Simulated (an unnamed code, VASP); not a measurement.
## NiGe in VASP and in the unnamed code

```
Ni Ge
1.0
     3.44002    0.00000    0.00000
     0.00000    5.31079    0.00000
     0.00000    0.00000   25.90187
Ni Ge
8 8
Cartesian
  0.8600 5.2735 7.5000
  0.8600 2.6182 8.2017
  2.5800 2.6926 10.3696
  2.5800 0.0372 11.0713
  0.8600 5.2735 13.2393
  0.8600 2.6182 13.9409
  2.5800 2.6926 16.1089
  2.5800 0.0372 16.8106
  2.5800 1.0003 8.7783
  0.8600 4.3105 9.7930
  0.8600 1.6551 11.6479
  2.5800 3.6557 12.6626
  2.5800 1.0003 14.5176
  0.8600 4.3105 15.5322
  0.8600 1.6551 17.3872
  2.5800 3.6557 18.4019
```

Alike in both runs: task single point; functional PBEsol; k mesh 10 × 7 × 1; occupations gaussian, width 0.1 eV; no spin polarisation.

```csv
,VASP,unnamed code
version,VASP 6.6.1,unnamed code
potentials or method,"VASP PAW PBE potentials, release 64 (Ni, Ge_d)","scalar-relativistic, plane waves, PAW"
plane-wave cutoff (eV),520,420
valence electrons in the cell,192,256
```

|  | VASP | unnamed code | unnamed code less VASP |
| --- | --- | --- | --- |
| gap on the k mesh at the Fermi level (eV) | none | none | - |
| rms of the force components (eV/Å) | 0.345 | 0.350 | +0.0051 |

VASP's potentials were made for PBE, not for PBEsol. A gap of «none» marks a metal or a gap that the smearing closes. VASP's potentials hold 192 valence electrons a cell and the unnamed code's 256, so a difference there can come from the potentials and not from the codes. The unnamed code's warnings: slab cell height set.

Cost of the runs:

|  | VASP | unnamed code |
| --- | --- | --- |
| wall time | not given | 63 s |
| run on | 1 core | 4 threads |
| processor | virtual AMD Turin | Intel Xeon 6975P-C (Granite Rapids) |
| launch command | `mpirun -np 1 vasp_std > vasp.out` | `dft run input.yaml --threads 4 --pin off --max-ram 10240MiB --backend cpu --events-out ev --progress --plain --runs-dir out` |

Each run was timed once on a shared host, so it is rough. A run may also have computed things that aren't shown. The unnamed code was a development build.
